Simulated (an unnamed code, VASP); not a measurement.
# One calculation of Zn, two programs

Contents of INCAR:

```
SYSTEM = Zn
PREC     = Accurate       ! precision mode
ENCUT    = 520            ! plane-wave cutoff, eV
EDIFF    = 1E-6           ! SCF threshold, eV
ISMEAR   = -1             ! smearing method
SIGMA    = 0.1            ! smearing width, eV
LREAL    = .FALSE.        ! projectors in reciprocal space
LASPH    = .TRUE.         ! aspherical terms in the spheres
NELM     = 60             ! most SCF steps
ALGO     = Normal         ! electronic algorithm
ISIF     = 2              ! what is computed and relaxed
LWAVE    = .FALSE.        ! write WAVECAR
LCHARG   = .FALSE.        ! write CHGCAR
GGA      = CA             ! functional
NBANDS   = 19             ! bands
```

The input KPOINTS:

```
Automatic mesh
0
G
  23 23 11
  0 0 0
```

The input POSCAR:

```
Zn
1.0
    2.5709734949      0.0000000000      0.0000000000
   -1.2854867475      2.2265283591      0.0000000000
    0.0000000000      0.0000000000      4.7361908706
Zn
2
Direct
    0.3333333333      0.6666666667      0.2500000000
    0.6666666667      0.3333333333      0.7500000000
```

Input for the unnamed code:

```yaml
crystal:
  lattice:
    - [2.5709734894, 0.0, 0.0]
    - [-1.2854867447, 2.2265283543, 0.0]
    - [0.0, 0.0, 4.7361908877]
  atoms:
    - { symbol: Zn, position: [0.3333333333, 0.6666666667, 0.25] }
    - { symbol: Zn, position: [0.6666666667, 0.3333333333, 0.75] }
hamiltonian:
  xc: lda
  pseudopotentials:
    kind: paw
    paw:
      Zn: "pseudopotentials/Zn.paw"
basis:
  ecutwfc: 420
  fft_grid_basis: typed
kpoints:
  mp_grid: { grid: [23, 23, 11], shift: [0, 0, 0] }
magnetization:
  spin_polarized: false
scf:
  occupations: { method: fermi_dirac, width: 0.1 }
output:
  stress: true
```

Alike in both runs: task single point; functional LDA; k mesh 23 × 23 × 11; occupations fermi-dirac, width 0.1 eV; no spin polarisation.

|  | VASP | unnamed code |
| --- | --- | --- |
| version | VASP 6.6.1 | unnamed code |
| potentials or method | VASP PAW LDA potentials, release 64 (Zn), cutoff 520 eV | plane waves (420 eV) with PAW, scalar-relativistic |
| valence electrons in the cell | 24 | 24 |

```csv
,VASP,unnamed code,unnamed code less VASP
pressure (GPa),0.8,0.0,-0.72
"traceless stress, the component that is largest in VASP (GPa)",-0.29,-0.06,+0.229
```

LDA's correlation is that of Perdew and Zunger in VASP and of Perdew and Wang (1992) in the unnamed code.
